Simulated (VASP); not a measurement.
Write the native input for VASP 6.6.1 that does the following.

- Task: single point
- Functional: PBEsol
- Potentials or basis: VASP PAW PBE potentials, release 64 (Li_sv, Mg, B, N)
- Cutoff: 750 eV
- k mesh: 10 × 10 × 10
- Occupations: fermi-dirac, width 0.2 eV
- Spin: no spin polarisation
- Dipole correction: no
- Further INCAR settings: ALGO = Normal; EDIFF = 1e-06; NBANDS = 17

The structure of LiMgBN2 lies in POSCAR:

```
LiMgBN2
1.0
   -1.9096560000      1.9096560000      4.4435220000
    1.9096560000     -1.9096560000      4.4435220000
    1.9096560000      1.9096560000     -4.4435220000
Li Mg B N
1 1 1 2
Direct
    0.2500000000      0.7500000000      0.5000000000
    0.7500000000      0.2500000000      0.5000000000
    0.5000000000      0.5000000000      0.0000000000
    0.6512635000      0.6512635000      0.0000000000
    0.3487365000      0.3487365000      0.0000000000
```

One way to write it, as run:

INCAR

```
SYSTEM = LiMgBN2
ALGO = Normal ; EDIFF = 1E-6
ENCUT = 750 ; GGA = PS
GGA_COMPAT = .False. ; ISIF = 2
ISMEAR = -1 ; LASPH = .True.
LCHARG = .True. ; LELF = .True.
LREAL = .False. ; LVHAR = .True.
LWAVE = .False. ; NBANDS = 17
NELM = 120 ; PREC = Accurate
SIGMA = 0.2
```

KPOINTS

```
k-points
0
Gamma
  10 10 10
  0 0 0
```

Potentials or basis: VASP PAW PBE potentials, release 64 (Li_sv, Mg, B, N).

Run with:

```console
$ cat potpaw_PBE.64/Li_sv/POTCAR potpaw_PBE.64/Mg/POTCAR potpaw_PBE.64/B/POTCAR potpaw_PBE.64/N/POTCAR > POTCAR
$ mpirun -np 1 vasp_std > vasp.out
```

Results of the run:

- Pressure: -1.9 GPa
- Largest force: 0.143 eV/Å
- Band gap on the k mesh: 2.47 eV (least direct gap 3.38 eV)

Caveat: the PAW data sets were made with another functional, which shifts forces and pressure a little.

It took 8.1 min on 1 thread of Intel Xeon 8259CL, on a shared host, peak memory 0.48 GiB.
